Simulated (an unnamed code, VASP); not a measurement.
# NbInSe4 in VASP and in the unnamed code

```
CELL_PARAMETERS angstrom
6.03397 0.00000 0.00000
-3.01698 5.22557 0.00000
0.00000 0.00000 4.82581
ATOMIC_POSITIONS crystal
Nb 0.66667 0.33333 0.00000
In 0.00000 0.00000 0.00000
Se 0.33333 0.66667 0.00000
Se 0.65842 0.82921 0.50000
Se 0.17079 0.82921 0.50000
Se 0.17079 0.34158 0.50000
```

Change from the starting cell: species swapped into the EuCu4Pd type (P-6m2, No. 187).

Alike in both runs: task relaxation of cell and atoms; functional PBE; k mesh 3 × 3 × 4; occupations gaussian, width 0.1 eV; collinear spin.

|  | VASP | unnamed code |
| --- | --- | --- |
| version | VASP 6.6.1 | unnamed code |
| potentials or method | VASP PAW PBE potentials, release 64 (Nb_sv, In_d, Se) | scalar-relativistic, plane waves, PAW |
| plane-wave cutoff (eV) | 500 | 420 |
| valence electrons in the cell | 50 | 90 |

The unnamed code gave:

```
gap on the k mesh at the Fermi level, each at its own relaxed structure (eV)  : none
net moment per atom (μB)                                                      : 0.56
size of the moment on the site where the two differ most (μB)                 : 2.40
relaxed volume (Å³/atom)                                                      : 28.69
relaxed length of the cell vector where the two differ most in proportion (Å) : 7.364
```

Estimate VASP's values.

gap on the k mesh at the Fermi level, each at its own relaxed structure (eV): none; net moment per atom (μB): 0.67; size of the moment on the site where the two differ most (μB): 2.28; relaxed volume (Å³/atom): 27.91; relaxed length of the cell vector where the two differ most in proportion (Å): 7.171.

The net moments are unlike, so the other rows may belong to different states. Site moments also hang on the region over which each program counts them. A gap of «none» marks a metal or a gap that the smearing closes. VASP's potentials hold 50 valence electrons a cell and the unnamed code's 90, so a difference there can come from the potentials and not from the codes. The unnamed code's warnings: no starting moments.

The k mesh is coarse, so the values compare programs but aren't converged.

Time and hardware:

|  | VASP | unnamed code |
| --- | --- | --- |
| wall time | not given | 7.1 min |
| run on | 1 core | 1 thread |
| processor | AMD EPYC 9755 | Arm Neoverse V1 |
| launch command | `mpirun -np 1 vasp_std > vasp.out` | `dft run input.yaml --threads 1 --pin off --max-ram 2560MiB --backend cpu --events-out ev --progress --plain --runs-dir out` |

Each run was timed once on a host shared with other jobs, which can slow it. The unnamed code's time covers its whole relaxation, of 19 steps. The unnamed code was a development build.
